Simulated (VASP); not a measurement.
Here is a VASP 6.6.1 calculation.

The input POSCAR:

```
BaTiO3
1.0
    4.0339791706      0.0000000000      0.0000000000
    0.0000000000      4.0339791706      0.0000000000
    0.0000000000      0.0000000000      3.9700745500
Ba Ti O
1 1 3
Direct
    0.5000000000      0.5000000000      0.5000000000
    0.0000000000      0.0000000000      0.0000000000
    0.5000000000      0.0000000000      0.0000000000
    0.0000000000      0.5000000000      0.0000000000
    0.0000000000      0.0000000000      0.5000000000
```

INCAR.step1

```
PREC     = Accurate       # precision mode
ENCUT    = 520            # plane-wave cutoff, eV
ISMEAR   = 0              # smearing method
SIGMA    = 0.02           # smearing width, eV
LREAL    = F              # projectors in reciprocal space
LASPH    = T              # aspherical terms in the spheres
NELM     = 60             # most SCF steps
NBANDS   = 28             # bands
GGA      = PE             # functional
ALGO     = Normal         # electronic algorithm
EDIFF    = 1E-4           # SCF threshold, eV
LWAVE    = T              # write WAVECAR
LCHARG   = F              # write CHGCAR
```

File INCAR.step2:

```
PREC     = Accurate       # precision mode
ENCUT    = 520            # plane-wave cutoff, eV
EDIFF    = 1E-6           # SCF threshold, eV
ISMEAR   = 0              # smearing method
SIGMA    = 0.02           # smearing width, eV
LREAL    = F              # projectors in reciprocal space
LASPH    = T              # aspherical terms in the spheres
NELM     = 60             # most SCF steps
ALGO     = Normal         # electronic algorithm
ISIF     = 2              # what is computed and relaxed
LWAVE    = F              # write WAVECAR
LCHARG   = F              # write CHGCAR
METAGGA  = R2SCAN         # meta-GGA
LMIXTAU  = T            
NBANDS   = 28             # bands
ISTART   = 1
```

Contents of KPOINTS:

```
Automatic mesh
0
Gamma
  8 8 8
```

Potentials or basis: VASP PAW PBE potentials, release 64 (Ba_sv, Ti_sv, O).

The run is started by

```sh
$ cat potpaw_PBE.64/Ba_sv/POTCAR potpaw_PBE.64/Ti_sv/POTCAR potpaw_PBE.64/O/POTCAR > POTCAR
$ cp INCAR.step1 INCAR
$ mpirun -np 1 vasp_std > vasp.out
$ cp INCAR.step2 INCAR
$ mpirun -np 1 vasp_std > vasp.out
```

Estimate the pressure.

-0.5 GPa.

Predict the band gap on the k mesh.

2.09 eV (least direct gap 2.25 eV).

Stress tensor (GPa, compression positive):
```
-1.55  0.00  0.00
 0.00 -1.55  0.00
 0.00  0.00  1.63
```

Caveat: the cell differs from its parent crystal (biaxial strain in the a-b plane: +1.0 %); the PAW data sets were made with another functional, which shifts forces and pressure a little; spin-orbit coupling is left out, which moves the levels of the heavy elements. A k mesh can miss the band edges.

Time and hardware: the r2SCAN single point behind this (5 atoms in its input) took 8.9 min on one MPI rank of Intel Xeon Platinum 8259CL (Skylake/Cascade Lake). The host was shared, so the time is rough.
